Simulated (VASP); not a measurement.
AlGa:

```
Al Ga
1.0
     0.00000    2.56839    2.56839
     2.56839    0.00000    2.56839
     2.56839    2.56839    0.00000
Al Ga
1 1
Cartesian
  2.5684 2.5684 2.5684
  0.0000 0.0000 0.0000
```

The cell was generated, and may not be a known phase.

```yaml
Program: VASP 6.6.1
Task: relaxation of cell and atoms
Functional: PBE
Potentials_or_basis: VASP PAW PBE potentials, release 64 (Al, Ga_d)
Cutoff: 500 eV
k_mesh: 6 × 6 × 6
Occupations: gaussian, width 0.1 eV
Spin: no spin polarisation
```

At the start: pressure 10.5 GPa; volume 16.94 Å³/atom.

Task: How do energy, volume and symmetry change on relaxing?

Result: Over 3 steps the energy falls by 75.2 meV/atom and the volume is 19.47 Å³/atom (+14.9 %); space group Fm-3m (No. 225, to 0.1 Å) before and after.

The path:
| step | energy change (eV) | largest force (eV/Å) | pressure (GPa) | volume (Å³) |
| --- | --- | --- | --- | --- |
| 1 | 0.0000 | 0.0000 | 10.53 | 33.89 |
| 2 | -0.1482 | 0.0000 | -1.00 | 39.65 |
| 3 | -0.1503 | 0.0000 | 0.01 | 38.94 |

Final structure:
```xyz
2
Lattice="0.0000 2.6901 2.6901 2.6901 0.0000 2.6901 2.6901 2.6901 0.0000" Properties=species:S:1:pos:R:3 pbc="T T T"
Al    2.6901    2.6901    2.6901
Ga    0.0000    0.0000    0.0000
```

The PBE cell relaxation behind this (2 atoms in its input) needed 20 s of wall time on one MPI rank of Intel Xeon 8481C. The command was `mpirun -np 1 vasp_std > vasp.out`. The host was shared with other jobs, which can slow a run.
